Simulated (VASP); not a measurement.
# Zr2Al3N (Cmmm) in VASP: single point with PBE

Aim: the single point of Zr2Al3N with PBE.

All numbers are computed with VASP 6.6.1; they aren't measurements. Logs are shortened: lines on timing, memory, paths and dates and some standing lists are left out, and cuts for length are marked.

## (1) The cell of the first run

The structure is orthorhombic, space group Cmmm (No. 65). Conventional cell: a = 5.276 Å, b = 13.904 Å, c = 2.823 Å, α = 90.00°, β = 90.00°, γ = 90.00°. Zr (site symmetry m2m) has 5 Al at 2.81 to 3.14 Å and 4 Zr at 2.82 to 2.96 Å within 3.7 Å. Al (site symmetry mmm) has 2 N at 2.64 Å and 10 Al at 2.82 to 3.27 Å and 4 Zr at 3.14 Å within 3.5 Å. Within 2.7 Å of Al (site symmetry m2m) lie 2 N at 1.94 Å and 1 Al at 2.66 Å. Within 2.7 Å of N (site symmetry mmm) lie 6 Al at 1.94 to 2.64 Å.

## (2) Single point, PBE

Input file INCAR:

```
ALGO = Normal
EDIFF = 1E-6
ENCUT = 600
GGA = PE
GGA_COMPAT = F
ISIF = 2
ISMEAR = 0
LASPH = T
LCHARG = F
LREAL = F
LWAVE = F
NBANDS = 28
NELM = 120
PREC = Accurate
SIGMA = 0.1
```

Input file KPOINTS:

```
k-points
0
Gamma
  8 8 14
```

Input file POSCAR:

```
Zr2Al3N
1.0
    2.6381517963     -6.9519204169      0.0000000000
    2.6381517963      6.9519204169      0.0000000000
    0.0000000000      0.0000000000      2.8234440881
Zr Al N
2 3 1
Direct
    0.7020449334      0.2979550666      0.5000000000
    0.2979550666      0.7020449334      0.5000000000
    0.5000000000      0.5000000000      0.0000000000
    0.9044650734      0.0955349266      0.5000000000
    0.0955349266      0.9044650734      0.5000000000
    0.0000000000      0.0000000000      0.0000000000
```

Potentials or basis: VASP PAW PBE potentials, release 64 (Zr_sv, Al, N).

Launch:

```console
$ cat potpaw_PBE.64/Zr_sv/POTCAR potpaw_PBE.64/Al/POTCAR potpaw_PBE.64/N/POTCAR > POTCAR
$ mpirun -np 1 vasp_std > vasp.out
```

OUTCAR:

```text
EDIFF = 1E-6
   ENCUT = 600
   GGA = PE
   ISIF = 2
   ISMEAR = 0
   LASPH = T
   LREAL = F
   NELM = 120
   PREC = Accurate

 ion  position               nearest neighbor table
   1  0.702  0.298  0.500-   4 2.81   2 2.96   2 2.96   5 3.03   5 3.03   3 3.14   3 3.14
   2  0.298  0.702  0.500-   5 2.81   1 2.96   1 2.96   4 3.03   4 3.03   3 3.14   3 3.14
   3  0.500  0.500  0.000-   1 3.14   2 3.14   1 3.14   2 3.14   5 3.27   5 3.27   4 3.27   4 3.27
                             5 3.27   5 3.27   4 3.27   4 3.27
   4  0.904  0.096  0.500-   6 1.94   6 1.94   5 2.66   1 2.81   2 3.03   2 3.03   3 3.27   3 3.27
                             3 3.27   3 3.27
   5  0.096  0.904  0.500-   6 1.94   6 1.94   4 2.66   2 2.81   1 3.03   1 3.03   3 3.27   3 3.27
                             3 3.27   3 3.27
   6  0.000  0.000  0.000-   4 1.94   5 1.94   4 1.94   5 1.94

  LATTYP: Found a base centered orthorhombic cell.
 ALAT       =     5.2763035926
 B/A-ratio  =     2.6351479951
 C/A-ratio  =     0.5351178223

  Lattice vectors:

 A1 = (   2.6381517963,  -6.9519204169,   0.0000000000)
 A2 = (   2.6381517963,   6.9519204169,   0.0000000000)
 A3 = (   0.0000000000,   0.0000000000,   2.8234440881)

Analysis of symmetry for initial positions (statically):
=====================================================================
 Subroutine PRICEL returns:
 Original cell was already a primitive cell.

 Routine SETGRP: Setting up the symmetry group for a
 base centered orthorhombic supercell.

 Subroutine GETGRP returns: Found  8 space group operations
 (whereof  8 operations were pure point group operations)
 out of a pool of  8 trial point group operations.

The static configuration has the point symmetry D_2h.

Analysis of symmetry for dynamics (positions and initial velocities):
=====================================================================
 Subroutine PRICEL returns:
 Original cell was already a primitive cell.

 Routine SETGRP: Setting up the symmetry group for a
 base centered orthorhombic supercell.

 Subroutine GETGRP returns: Found  8 space group operations
 (whereof  8 operations were pure point group operations)
 out of a pool of  8 trial point group operations.

The dynamic configuration has the point symmetry D_2h.

 Subroutine INISYM returns: Found  8 space group operations
 (whereof  8 operations are pure point group operations),
 and found     1 'primitive' translations

----------------------------------------------------------------------------------------

                                     Primitive cell

  volume of cell :     103.5652

  direct lattice vectors                    reciprocal lattice vectors
     2.638151796 -6.951920417  0.000000000     0.189526623 -0.071922572  0.000000000
     2.638151796  6.951920417  0.000000000     0.189526623  0.071922572  0.000000000
     0.000000000  0.000000000  2.823444088     0.000000000  0.000000000  0.354177369

  length of vectors
     7.435660185  7.435660185  2.823444088     0.202714571  0.202714571  0.354177369

  position of ions in fractional coordinates (direct lattice)
     0.702044933  0.297955067  0.500000000
     0.297955067  0.702044933  0.500000000
     0.500000000  0.500000000  0.000000000
     0.904465073  0.095534927  0.500000000
     0.095534927  0.904465073  0.500000000
     0.000000000  0.000000000  0.000000000

  ion indices of the primitive-cell ions
   primitive index   ion index
                 1           1
                 2           2
                 3           3
                 4           4
                 5           5
                 6           6

----------------------------------------------------------------------------------------

 KPOINTS: k-points

Automatic generation of k-mesh.
 Grid dimensions read from file:
 generate k-points for:    8    8   14

 Generating k-lattice:

  Cartesian coordinates                     Fractional coordinates (reciprocal lattice)
     0.023690828 -0.008990322  0.000000000     0.125000000  0.000000000  0.000000000
     0.023690828  0.008990322  0.000000000     0.000000000  0.125000000  0.000000000
     0.000000000  0.000000000  0.025298384     0.000000000  0.000000000  0.071428571

  Length of vectors
     0.025339321  0.025339321  0.025298384

  Shift w.r.t. Gamma in fractional coordinates (k-lattice)
     0.000000000  0.000000000  0.000000000

 Subroutine IBZKPT returns following result:
 ===========================================

 Found    168 irreducible k-points:

 Following reciprocal coordinates:
            Coordinates               Weight
  0.000000  0.000000  0.000000      1.000000
  0.125000 -0.000000  0.000000      4.000000
  0.250000 -0.000000  0.000000      4.000000
  0.375000  0.000000  0.000000      4.000000
  0.500000 -0.000000  0.000000      2.000000
  0.125000  0.125000  0.000000      2.000000
[... 16 lines left out ...]
  0.125000 -0.000000  0.071429      8.000000
  0.250000 -0.000000  0.071429      8.000000
 [... further k-points ...]
   k-points           NKPTS =    168   k-points in BZ     NKDIM =    168   number of bands    NBANDS=     28
   number of dos      NEDOS =    301   number of ions     NIONS =      6
   total plane-waves  NPLWV =  86400
   dimension x,y,z NGX =    60 NGY =   60 NGZ =   24
   dimension x,y,z NGXF=   120 NGYF=  120 NGZF=   48
   ions per type =               2   3   1
   NGX,Y,Z   is equivalent  to a cutoff of  13.41, 13.41, 14.13 a.u.
   NGXF,Y,Z  is equivalent  to a cutoff of  26.83, 26.83, 28.26 a.u.
 SYSTEM =  unknown system
   PREC   = accura    normal or accurate (medium, high low for compatibility)
   ISTART =      0    job   : 0-new  1-cont  2-samecut
   ICHARG =      2    charge: 1-file 2-atom 10-const
   ISPIN  =      1    spin polarized calculation?
   LNONCOLLINEAR =      F non collinear calculations
   LSORBIT =      F    spin-orbit coupling
   LASPH  =      T    aspherical Exc in radial PAW
   ENCUT  =  600.0 eV  44.10 Ry    6.64 a.u.  14.85 14.85  5.64*2*pi/ulx,y,z
   NELM   =    120;   NELMIN=  2; NELMDL= -5     # of ELM steps
   EDIFF  = 0.1E-05   stopping-criterion for ELM
   LREAL  =      F    real-space projection
   EDIFFG = 0.1E-04   stopping-criterion for IOM
   NSW    =      0    number of steps for IOM
   IBRION =     -1    ionic relax: 0-MD 1-quasi-New 2-CG
   NFREE  =      0    steps in history (QN), initial steepest desc. (CG)
   ISIF   =      2    stress and relaxation
   ISYM   =      2    0-nonsym 1-usesym 2-fastsym
   POTIM  = 0.5000    time-step for ionic-motion
   TEBEG  =    0.0;   TEEND  =   0.0 temperature during run
   PSTRESS=    0.0 pullay stress
   NELECT =      38.0000    total number of electrons
   NUPDOWN=      -1.0000    fix difference up-down
   EMIN   =  10.00;   EMAX   =-10.00  energy-range for DOS
   EFERMI =   0.00;   METHOD = LEGACY
   ISMEAR =     0;   SIGMA  =   0.10  broadening in eV -4-tet -1-fermi 0-gaus
   EFERMI_NEDOS =   21; number of points for ismear=-14 and -15
   IALGO  =     38    algorithm
   IMIX   =      4    mixing-type and parameters
     AMIX     =   0.40;   BMIX     =  1.00
     AMIX_MAG =   1.60;   BMIX_MAG =  1.00
  volume/ion in A,a.u.               =      17.26       116.48
  Fermi-wavevector in a.u.,A,eV,Ry     =   1.172010  2.214778 18.689075  1.373608
  Thomas-Fermi vector in A             =   2.308445
   LORBIT       =      0    0 simple, 1 ext, 2 COOP (PROOUT), +10 PAW based schemes
   GGA     = PE    functional components
   LHFCALC =     F    Hartree Fock is set to
   AEXX    =    0.0000 exact exchange contribution
   IVDW    =     0    specifies the selected vdW correction
   LEPSILON=     F    determine dielectric tensor
   LRPA    =     F    only Hartree local field effects (RPA)
 non-spin polarized calculation
 Gauss-broadening in eV      SIGMA  =   0.10
  energy-cutoff  :      600.00
  volume of cell :      103.57
 maximum number of plane-waves:      3482
   NGX = 29   NGY = 29   NGZ = 11

 number of electron      38.0000002 magnetization

 Free energy of the ion-electron system (eV)
  ---------------------------------------------------
  ext. energy  EPLUGINS =         0.00000000
  ---------------------------------------------------
  free energy    TOTEN  =       -37.69573479 eV

  energy without entropy =      -37.68164373  energy(sigma->0) =      -37.68868926

 E-fermi :   7.9518     XC(G=0): -10.6235

 val. band max:        7.9510325762   @ k =  -0.2500   0.2500   0.3571
 cond. band min:       7.9522961388   @ k =  -0.3750   0.3750   0.2143
 fundamental gap:      0.0012635626
 Fermi energy:         7.9517988427

 k-point     1 :       0.0000    0.0000    0.0000
  band No.  band energies     occupation
      1     -40.5195      2.00000
      2     -40.3987      2.00000
      3     -18.9519      2.00000
      4     -18.6015      2.00000
      5     -18.4993      2.00000
      6     -18.1384      2.00000
[... 20 lines left out ...]
     27      12.5524      0.00000
     28      13.5614      0.00000

 k-point     2 :       0.1250   -0.0000    0.0000
  band No.  band energies     occupation
      1     -40.5150      2.00000
      2     -40.4033      2.00000
      3     -18.9408      2.00000
      4     -18.6169      2.00000
      5     -18.4835      2.00000
      6     -18.1503      2.00000
[... 20 lines left out ...]
     27      12.7525      0.00000
     28      13.5503      0.00000

 k-point     3 :       0.2500   -0.0000    0.0000
  band No.  band energies     occupation
      1     -40.5020      2.00000
      2     -40.4166      2.00000
      3     -18.9082      2.00000
      4     -18.6600      2.00000
      5     -18.4397      2.00000
      6     -18.1850      2.00000
[... 20 lines left out ...]
     27      12.7846      0.00000
     28      13.1332      0.00000

 k-point     4 :       0.3750    0.0000    0.0000
  band No.  band energies     occupation
      1     -40.4825      2.00000
      2     -40.4363      2.00000
      3     -18.8565      2.00000
      4     -18.7220      2.00000
      5     -18.3766      2.00000
      6     -18.2390      2.00000
[... 20 lines left out ...]
     27      12.8087      0.00000
     28      13.3271      0.00000

 k-point     5 :       0.5000   -0.0000    0.0000
  band No.  band energies     occupation
      1     -40.4595      2.00000
      2     -40.4595      2.00000
      3     -18.7916      2.00000
      4     -18.7911      2.00000
      5     -18.3063      2.00000
      6     -18.3057      2.00000
[... 20 lines left out ...]
     27      13.0090      0.00000
     28      13.0521      0.00000

 k-point     6 :       0.1250    0.1250    0.0000
  band No.  band energies     occupation
      1     -40.5020      2.00000
      2     -40.4166      2.00000
      3     -18.9081      2.00000
      4     -18.6602      2.00000
      5     -18.4395      2.00000
      6     -18.1851      2.00000
[... 463 lines left out ...]
      5     -18.5007      2.00000
      6     -18.1383      2.00000
[... 20 lines left out ...]
     27      13.0126      0.00000
     28      13.2702      0.00000

 k-point    22 :       0.0000    0.0000    0.0714
  band No.  band energies     occupation
      1     -40.5101      2.00000
      2     -40.3895      2.00000
      3     -18.9416      2.00000
      4     -18.5922      2.00000
      5     -18.4901      2.00000
      6     -18.1307      2.00000
[... 20 lines left out ...]
     27      12.5530      0.00000
     28      13.2085      0.00000

 k-point    23 :       0.1250   -0.0000    0.0714
  band No.  band energies     occupation
      1     -40.5056      2.00000
      2     -40.3942      2.00000
      3     -18.9306      2.00000
      4     -18.6076      2.00000
      5     -18.4744      2.00000
      6     -18.1426      2.00000
[... 20 lines left out ...]
     27      12.7669      0.00000
     28      13.1545      0.00000

 k-point    24 :       0.2500   -0.0000    0.0714
  band No.  band energies     occupation
      1     -40.4926      2.00000
      2     -40.4074      2.00000
      3     -18.8979      2.00000
      4     -18.6505      2.00000
      5     -18.4308      2.00000
      6     -18.1772      2.00000
[... 20 lines left out ...]
     27      12.8462      0.00000
     28      12.9738      0.00000

 [... further k-points ...]

------------------------ aborting loop because EDIFF is reached ----------------------------------------

  FORCE on cell =-STRESS in cart. coord.  units (eV):
  Direction    XX          YY          ZZ          XY          YZ          ZX
  --------------------------------------------------------------------------------------
  -------------------------------------------------------------------------------------
  Total       -0.0159037     -0.0733257     -0.0213093      0.0000000      0.0000000      0.0000000
  in kB       -0.2460335     -1.1343657     -0.3296591      0.0000000      0.0000000      0.0000000
  external PRESSURE =      -0.5700194 kB  Pullay stress =       0.0000000 kB

 VOLUME and BASIS-vectors are now :
 -----------------------------------------------------------------------------
  energy-cutoff  :      600.00
  volume of cell :      103.57
      direct lattice vectors                 reciprocal lattice vectors
     2.638151796 -6.951920417  0.000000000     0.189526623 -0.071922572  0.000000000
     2.638151796  6.951920417  0.000000000     0.189526623  0.071922572  0.000000000
     0.000000000  0.000000000  2.823444088     0.000000000  0.000000000  0.354177369

 POSITION                                       TOTAL-FORCE (eV/Angst)
 -----------------------------------------------------------------------------------
      2.63815     -2.80920      1.41172         0.000000      0.004196      0.000000
      2.63815      2.80920      1.41172         0.000000     -0.004196      0.000000
      2.63815      0.00000      0.00000         0.000000      0.000000     -0.000000
      2.63815     -5.62362      1.41172         0.000000     -0.022979     -0.000000
      2.63815      5.62362      1.41172         0.000000      0.022979     -0.000000
      0.00000      0.00000      0.00000        -0.000000     -0.000000     -0.000000
 -----------------------------------------------------------------------------------
    total drift:                                0.000000     -0.000000     -0.000000

  FREE ENERGIE OF THE ION-ELECTRON SYSTEM (eV)
  ---------------------------------------------------
  free  energy   TOTEN  =       -37.6957347882 eV

  energy  without entropy=      -37.6816437261  energy(sigma->0) =      -37.68868926
```

Wall time 14 min (1 thread of Oxide Virtual Turin-like, shared host); peak memory 0.64 GiB.

What came out:

```yaml
Free_energy: -37.6957 eV
Pressure: -0.1 GPa
Largest_force: 0.023 eV/Å
Band_gap_on_the_k_mesh: zero (bands 19 and 20 overlap by 1.35 eV)
```

Forces on the atoms (eV/Å):
```
Zr   0.000  0.004  0.000
Zr   0.000 -0.004  0.000
Al   0.000  0.000  0.000
Al   0.000 -0.023  0.000
Al   0.000  0.023  0.000
N    0.000  0.000  0.000
```

Levels at points of the mesh, in eV from the Fermi level:
```csv
k point,band 16,band 17,band 18,band 19,band 20,band 21,band 22,band 23
"(0.00, 0.00, 0.00)",-1.91,-1.63,-0.79,-0.48,-0.36,0.40,1.48,3.62
"(0.50, 0.00, 0.00)",-2.06,-1.84,-1.08,-0.90,-0.81,0.23,2.37,3.67
"(0.50, 0.50, 0.00)",-1.69,-1.49,-0.96,-0.71,0.34,0.96,2.53,2.80
"(0.00, 0.00, 0.50)",-1.68,-1.46,-1.03,-0.81,-0.19,0.87,1.33,1.38
"(0.50, 0.00, 0.50)",-1.61,-1.05,-0.74,-0.40,-0.33,0.31,2.27,2.48
"(0.50, 0.50, 0.50)",-1.88,-1.28,-1.06,0.24,0.60,0.61,0.83,1.04
```
